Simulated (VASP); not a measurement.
PtS2, 3 atoms in the cell. The cell holds a slab with vacuum, 3 atoms: a = 3.573 Å, b = 3.573 Å, c = 29.685 Å, α = 90.00°, β = 90.00°, γ = 120.00°.  This cell differs from its parent crystal: strain +1.0%.

| Quantity | Value |
| --- | --- |
| Program | VASP 6.6.1 |
| Task | single point |
| Functional | r2SCAN |
| Potentials or basis | VASP PAW PBE potentials, release 64 (Pt, S) |
| Cutoff | 520 eV |
| k mesh | 12 × 12 × 1 |
| Occupations | gaussian, width 0.01 eV |
| Spin | non-collinear spin, zero start, spin-orbit coupling |
| Starting moments | [[0.0, 0.0, 0.0], [0.0, 0.0, 0.0], [0.0, 0.0, 0.0]] μB |
| Dipole correction | yes |
| Further INCAR settings | ALGO = Normal; EDIFF = 1e-06; NBANDS = 35 |

Potentials or basis: VASP PAW PBE potentials, release 64 (Pt, S).

Launch:

```console
$ cat potpaw_PBE.64/Pt/POTCAR potpaw_PBE.64/S/POTCAR > POTCAR
$ cp INCAR.step1 INCAR
$ mpirun -np 1 vasp_ncl > vasp.out
$ cp INCAR.step2 INCAR
$ mpirun -np 1 vasp_ncl > vasp.out
```

Hardware: 1 thread of Oxide Virtual Turin-like Processor, on a shared host.

Q: How long does it take, and how much memory?

A: Run time: 2 h on 1 thread of Oxide Virtual Turin-like Processor, with other jobs on the host, peak memory 1.5 GiB. Counts: k points 19.
